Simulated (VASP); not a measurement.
# NaHF2 (R3m) in VASP: single point with LDA

Aim: the single point of NaHF2 with LDA.

All numbers are computed with VASP 6.6.1; they aren't measurements. Logs are shortened: lines on timing, memory, paths and dates and some standing lists are left out, and cuts for length are marked.

## 1. The cell of the first run

It takes space group R3m (No. 160, trigonal). Conventional cell: a = 3.395 Å, b = 3.395 Å, c = 13.712 Å, α = 90.00°, β = 90.00°, γ = 120.00°. Na (site symmetry 3m) has 6 F at 2.27 to 2.33 Å and 3 H at 2.93 Å within 3.0 Å. H (site symmetry 3m) has 1 F at 0.91 Å within 1.2 Å. F (site symmetry 3m) has 1 H at 0.91 Å within 1.2 Å. F (site symmetry 3m) has 1 H at 1.25 Å within 1.7 Å.

## 2. Single point, LDA (shortest bond scaled by 0.8, source dft)

Input file INCAR:

```
ALGO = Normal
EDIFF = 1E-6
ENCUT = 520
GGA = CA
ISIF = 2
ISMEAR = -1
LASPH = T
LCHARG = T
LELF = T
LREAL = F
LVHAR = T
LWAVE = F
NBANDS = 19
NELM = 100
PREC = Accurate
SIGMA = 0.03
```

Input file KPOINTS:

```
k-points
0
Gamma
  7 7 7
```

Input file POSCAR:

```
NaHF2
1.0
    1.6972920983      0.9799320498      4.5708320076
   -1.6972920983      0.9799320498      4.5708320076
    0.0000000000     -1.9598640997      4.5708320076
Na H F
1 1 2
Direct
    0.0000000000      0.0000000000      0.0000000000
    0.5082918820      0.5082918820      0.5082918820
    0.5746269380      0.5746269380      0.5746269380
    0.4170811800      0.4170811800      0.4170811800
```

Potentials or basis: VASP PAW LDA potentials, release 64 (Na_pv, H, F).

The run is started by

```sh
> cat potpaw_LDA.64/Na_pv/POTCAR potpaw_LDA.64/H/POTCAR potpaw_LDA.64/F/POTCAR > POTCAR
> mpirun -np 1 vasp_std > vasp.out
```

OUTCAR:

```text
EDIFF = 1E-6
   ENCUT = 520
   GGA = CA
   ISIF = 2
   ISMEAR = -1
   LASPH = T
   LREAL = F
   NELM = 100
   PREC = Accurate

 ion  position               nearest neighbor table
   1  0.000  0.000  0.000-   4 2.27   4 2.27   4 2.27   3 2.33   3 2.33   3 2.33
   2  0.508  0.508  0.508-   3 0.91   4 1.25
   3  0.575  0.575  0.575-   2 0.91   1 2.33   1 2.33   1 2.33
   4  0.417  0.417  0.417-   2 1.25   1 2.27   1 2.27   1 2.27

  LATTYP: Found a trigonal (rhomboedric) cell.
 ALAT       =     4.9732858887
 COS(alpha) =     0.7670534280

  Lattice vectors:

 A1 = (   1.6972920983,   0.9799320498,   4.5708320076)
 A2 = (  -1.6972920983,   0.9799320498,   4.5708320076)
 A3 = (   0.0000000000,  -1.9598640997,   4.5708320076)

Analysis of symmetry for initial positions (statically):
=====================================================================
 Subroutine PRICEL returns:
 Original cell was already a primitive cell.

 Routine SETGRP: Setting up the symmetry group for a
 trigonal (rhombohedral) supercell.

 Subroutine GETGRP returns: Found  6 space group operations
 (whereof  6 operations were pure point group operations)
 out of a pool of 12 trial point group operations.

The static configuration has the point symmetry C_3v.

Analysis of symmetry for dynamics (positions and initial velocities):
=====================================================================
 Subroutine PRICEL returns:
 Original cell was already a primitive cell.

 Routine SETGRP: Setting up the symmetry group for a
 trigonal (rhombohedral) supercell.

 Subroutine GETGRP returns: Found  6 space group operations
 (whereof  6 operations were pure point group operations)
 out of a pool of 12 trial point group operations.

The dynamic configuration has the point symmetry C_3v.

 Subroutine INISYM returns: Found  6 space group operations
 (whereof  6 operations are pure point group operations),
 and found     1 'primitive' translations

----------------------------------------------------------------------------------------

                                     Primitive cell

  volume of cell :      45.6141

  direct lattice vectors                    reciprocal lattice vectors
     1.697292098  0.979932050  4.570832008     0.294586890  0.170079820  0.072926183
    -1.697292098  0.979932050  4.570832008    -0.294586890  0.170079820  0.072926183
     0.000000000 -1.959864100  4.570832008     0.000000000 -0.340159640  0.072926183

  length of vectors
     4.973285889  4.973285889  4.973285889     0.347889076  0.347889076  0.347889076

  position of ions in fractional coordinates (direct lattice)
     0.000000000  0.000000000  0.000000000
     0.508291882  0.508291882  0.508291882
     0.574626938  0.574626938  0.574626938
     0.417081180  0.417081180  0.417081180

  ion indices of the primitive-cell ions
   primitive index   ion index
                 1           1
                 2           2
                 3           3
                 4           4

----------------------------------------------------------------------------------------

 KPOINTS: k-points

Automatic generation of k-mesh.
 Grid dimensions read from file:
 generate k-points for:    7    7    7

 Generating k-lattice:

  Cartesian coordinates                     Fractional coordinates (reciprocal lattice)
     0.042083841  0.024297117  0.010418026     0.142857143 -0.000000000 -0.000000000
    -0.042083841  0.024297117  0.010418026    -0.000000000  0.142857143 -0.000000000
     0.000000000 -0.048594234  0.010418026     0.000000000  0.000000000  0.142857143

  Length of vectors
     0.049698439  0.049698439  0.049698439

  Shift w.r.t. Gamma in fractional coordinates (k-lattice)
     0.000000000  0.000000000  0.000000000

 Subroutine IBZKPT returns following result:
 ===========================================

 Found     44 irreducible k-points:

 Following reciprocal coordinates:
            Coordinates               Weight
  0.000000  0.000000  0.000000      1.000000
  0.142857  0.000000 -0.000000      6.000000
  0.285714 -0.000000 -0.000000      6.000000
  0.428571 -0.000000  0.000000      6.000000
  0.142857  0.142857 -0.000000      6.000000
  0.285714  0.142857 -0.000000     12.000000
[... 16 lines left out ...]
  0.285714  0.285714  0.142857      6.000000
  0.428571  0.285714  0.142857     12.000000
 [... further k-points ...]
   k-points           NKPTS =     44   k-points in BZ     NKDIM =     44   number of bands    NBANDS=     19
   number of dos      NEDOS =    301   number of ions     NIONS =      4
   total plane-waves  NPLWV =  64000
   dimension x,y,z NGX =    40 NGY =   40 NGZ =   40
   dimension x,y,z NGXF=    80 NGYF=   80 NGZF=   80
   ions per type =               1   1   2
   NGX,Y,Z   is equivalent  to a cutoff of  13.37, 13.37, 13.37 a.u.
   NGXF,Y,Z  is equivalent  to a cutoff of  26.74, 26.74, 26.74 a.u.
 SYSTEM =  unknown system
   PREC   = accura    normal or accurate (medium, high low for compatibility)
   ISTART =      0    job   : 0-new  1-cont  2-samecut
   ICHARG =      2    charge: 1-file 2-atom 10-const
   ISPIN  =      1    spin polarized calculation?
   LNONCOLLINEAR =      F non collinear calculations
   LSORBIT =      F    spin-orbit coupling
   LASPH  =      T    aspherical Exc in radial PAW
   ENCUT  =  520.0 eV  38.22 Ry    6.18 a.u.   9.25  9.25  9.25*2*pi/ulx,y,z
   NELM   =    100;   NELMIN=  2; NELMDL= -5     # of ELM steps
   EDIFF  = 0.1E-05   stopping-criterion for ELM
   LREAL  =      F    real-space projection
   EDIFFG = 0.1E-04   stopping-criterion for IOM
   NSW    =      0    number of steps for IOM
   IBRION =     -1    ionic relax: 0-MD 1-quasi-New 2-CG
   NFREE  =      0    steps in history (QN), initial steepest desc. (CG)
   ISIF   =      2    stress and relaxation
   ISYM   =      2    0-nonsym 1-usesym 2-fastsym
   POTIM  = 0.5000    time-step for ionic-motion
   TEBEG  =    0.0;   TEEND  =   0.0 temperature during run
   PSTRESS=    0.0 pullay stress
   NELECT =      22.0000    total number of electrons
   NUPDOWN=      -1.0000    fix difference up-down
   EMIN   =  10.00;   EMAX   =-10.00  energy-range for DOS
   EFERMI =   0.00;   METHOD = LEGACY
   ISMEAR =    -1;   SIGMA  =   0.03  broadening in eV -4-tet -1-fermi 0-gaus
   EFERMI_NEDOS =   21; number of points for ismear=-14 and -15
   IALGO  =     38    algorithm
   IMIX   =      4    mixing-type and parameters
     AMIX     =   0.40;   BMIX     =  1.00
     AMIX_MAG =   1.60;   BMIX_MAG =  1.00
  volume/ion in A,a.u.               =      11.40        76.95
  Fermi-wavevector in a.u.,A,eV,Ry     =   1.283855  2.426134 22.426267  1.648284
  Thomas-Fermi vector in A             =   2.416083
   LORBIT       =      0    0 simple, 1 ext, 2 COOP (PROOUT), +10 PAW based schemes
   GGA     = CA    functional components
   LHFCALC =     F    Hartree Fock is set to
   AEXX    =    0.0000 exact exchange contribution
   IVDW    =     0    specifies the selected vdW correction
   LEPSILON=     F    determine dielectric tensor
   LRPA    =     F    only Hartree local field effects (RPA)
 non-spin polarized calculation
  energy-cutoff  :      520.00
  volume of cell :       45.61
 maximum number of plane-waves:      1262
 NGX is ok and might be reduce to    40
   NGX = 19   NGY = 19   NGZ = 19

 number of electron      22.0000003 magnetization

 Free energy of the ion-electron system (eV)
  ---------------------------------------------------
  ext. energy  EPLUGINS =         0.00000000
  ---------------------------------------------------
  free energy    TOTEN  =       -18.21916499 eV

  energy without entropy =      -18.21916499  energy(sigma->0) =      -18.21916499

 E-fermi :  -2.7484     XC(G=0):  -9.0192

 val. band max:       -3.5217687901   @ k =   0.4286   0.4286   0.4286
 cond. band min:       2.7207081114   @ k =   0.0000   0.0000   0.0000
 fundamental gap:      6.2424769014
 Fermi energy:        -2.7484179709

 k-point     1 :       0.0000    0.0000    0.0000
  band No.  band energies     occupation
      1     -25.7547      2.00000
      2     -22.7790      2.00000
      3     -22.3368      2.00000
      4     -22.3368      2.00000
      5     -21.8020      2.00000
      6      -9.9372      2.00000
[... 11 lines left out ...]
     18      17.2453      0.00000
     19      17.2453      0.00000

 k-point     2 :       0.1429    0.0000   -0.0000
  band No.  band energies     occupation
      1     -25.7442      2.00000
      2     -22.7569      2.00000
      3     -22.3410      2.00000
      4     -22.3387      2.00000
      5     -21.8223      2.00000
      6      -9.8773      2.00000
[... 11 lines left out ...]
     18      16.4731      0.00000
     19      16.7751      0.00000

 k-point     3 :       0.2857   -0.0000   -0.0000
  band No.  band energies     occupation
      1     -25.7211      2.00000
      2     -22.6997      2.00000
      3     -22.3505      2.00000
      4     -22.3498      2.00000
      5     -21.8693      2.00000
      6      -9.7396      2.00000
[... 11 lines left out ...]
     18      16.0851      0.00000
     19      16.2448      0.00000

 k-point     4 :       0.4286   -0.0000    0.0000
  band No.  band energies     occupation
      1     -25.7028      2.00000
      2     -22.6405      2.00000
      3     -22.3718      2.00000
      4     -22.3581      2.00000
      5     -21.9072      2.00000
      6      -9.6252      2.00000
[... 11 lines left out ...]
     18      15.8768      0.00000
     19      16.0094      0.00000

 k-point     5 :       0.1429    0.1429   -0.0000
  band No.  band energies     occupation
      1     -25.7427      2.00000
      2     -22.7581      2.00000
      3     -22.3410      2.00000
      4     -22.3392      2.00000
      5     -21.8253      2.00000
      6      -9.8523      2.00000
[... 11 lines left out ...]
     18      16.0161      0.00000
     19      17.3996      0.00000

 k-point     6 :       0.2857    0.1429   -0.0000
  band No.  band energies     occupation
      1     -25.7229      2.00000
      2     -22.7362      2.00000
      3     -22.3536      2.00000
      4     -22.3402      2.00000
      5     -21.8451      2.00000
      6      -9.7410      2.00000
[... 11 lines left out ...]
     18      16.0047      0.00000
     19      16.4017      0.00000

 k-point     7 :       0.4286    0.1429    0.0000
  band No.  band energies     occupation
      1     -25.6995      2.00000
      2     -22.7028      2.00000
      3     -22.3702      2.00000
      4     -22.3465      2.00000
      5     -21.8652      2.00000
      6      -9.6239      2.00000
[... 11 lines left out ...]
     18      15.5873      0.00000
     19      16.6088      0.00000

 k-point     8 :      -0.4286    0.1429    0.0000
  band No.  band energies     occupation
      1     -25.6906      2.00000
      2     -22.6827      2.00000
      3     -22.3782      2.00000
      4     -22.3543      2.00000
      5     -21.8701      2.00000
      6      -9.5927      2.00000
[... 256 lines left out ...]
 k-point    20 :      -0.4286    0.1429    0.1429
  band No.  band energies     occupation
      1     -25.6955      2.00000
      2     -22.6814      2.00000
      3     -22.3691      2.00000
      4     -22.3581      2.00000
      5     -21.8800      2.00000
      6      -9.5800      2.00000
[... 11 lines left out ...]
     18      15.8378      0.00000
     19      16.0023      0.00000

 k-point    21 :      -0.2857    0.1429    0.1429
  band No.  band energies     occupation
      1     -25.6966      2.00000
      2     -22.6936      2.00000
      3     -22.3760      2.00000
      4     -22.3582      2.00000
      5     -21.8534      2.00000
      6      -9.6348      2.00000
[... 11 lines left out ...]
     18      15.4853      0.00000
     19      16.1879      0.00000

 k-point    22 :      -0.1429    0.1429    0.1429
  band No.  band energies     occupation
      1     -25.7174      2.00000
      2     -22.7328      2.00000
      3     -22.3548      2.00000
      4     -22.3506      2.00000
      5     -21.8318      2.00000
      6      -9.7562      2.00000
[... 11 lines left out ...]
     18      15.5325      0.00000
     19      16.6353      0.00000

 k-point    23 :       0.2857    0.2857    0.1429
  band No.  band energies     occupation
      1     -25.7371      2.00000
      2     -22.7344      2.00000
      3     -22.3411      2.00000
      4     -22.3375      2.00000
      5     -21.8743      2.00000
      6      -9.7002      2.00000
[... 11 lines left out ...]
     18      15.6550      0.00000
     19      17.6905      0.00000

 k-point    24 :       0.4286    0.2857    0.1429
  band No.  band energies     occupation
      1     -25.7140      2.00000
      2     -22.7460      2.00000
      3     -22.3539      2.00000
      4     -22.3369      2.00000
      5     -21.8617      2.00000
      6      -9.6049      2.00000
[... 11 lines left out ...]
     18      16.2074      0.00000
     19      16.6116      0.00000

 [... further k-points ...]
[... 5 lines left out ...]
  --------------------------------------------------------------------------------------
  -------------------------------------------------------------------------------------
  Total       -0.6759799     -0.6759799      7.1508502      0.0000000     -0.0000000      0.0000000
  in kB      -23.7435316    -23.7435316    251.1708302      0.0000000     -0.0000000      0.0000000
  external PRESSURE =      67.8945890 kB  Pullay stress =       0.0000000 kB

 VOLUME and BASIS-vectors are now :
 -----------------------------------------------------------------------------
  energy-cutoff  :      520.00
  volume of cell :       45.61
      direct lattice vectors                 reciprocal lattice vectors
     1.697292098  0.979932050  4.570832008     0.294586890  0.170079820  0.072926183
    -1.697292098  0.979932050  4.570832008    -0.294586890  0.170079820  0.072926183
     0.000000000 -1.959864100  4.570832008     0.000000000 -0.340159640  0.072926183

 POSITION                                       TOTAL-FORCE (eV/Angst)
 -----------------------------------------------------------------------------------
      0.00000      0.00000      0.00000         0.000000     -0.000000      0.293963
      0.00000     -0.00000      6.96995         0.000000      0.000000     -5.998316
      0.00000     -0.00000      7.87957         0.000000     -0.000000      7.291753
      0.00000     -0.00000      5.71922         0.000000      0.000000     -1.587399
 -----------------------------------------------------------------------------------
    total drift:                               -0.000000     -0.000000      0.002028

  FREE ENERGIE OF THE ION-ELECTRON SYSTEM (eV)
  ---------------------------------------------------
  free  energy   TOTEN  =       -18.2191649901 eV

  energy  without entropy=      -18.2191649901  energy(sigma->0) =      -18.21916499
```

Run time: 25 s. Hardware: 1 thread of Intel Xeon 6975P-C (Granite Rapids), shared host; peak memory 0.19 GiB.

What came out:

```yaml
Free_energy: -18.2192 eV
Pressure: 6.8 GPa
Largest_force: 7.292 eV/Å
Band_gap_on_the_k_mesh: 6.24 eV, indirect (least direct gap 6.31 eV)
```

Forces in eV/Å, atoms in the order of the input:
```
Na   0.000  0.000  0.294
H    0.000  0.000 -5.998
F    0.000  0.000  7.292
F    0.000  0.000 -1.587
```

Caveat: the cell differs from its parent crystal (shortest bond scaled by 0.8, source dft); forces of over 1 eV/Å act on the atoms, so gaps and moduli don't describe the material at rest.
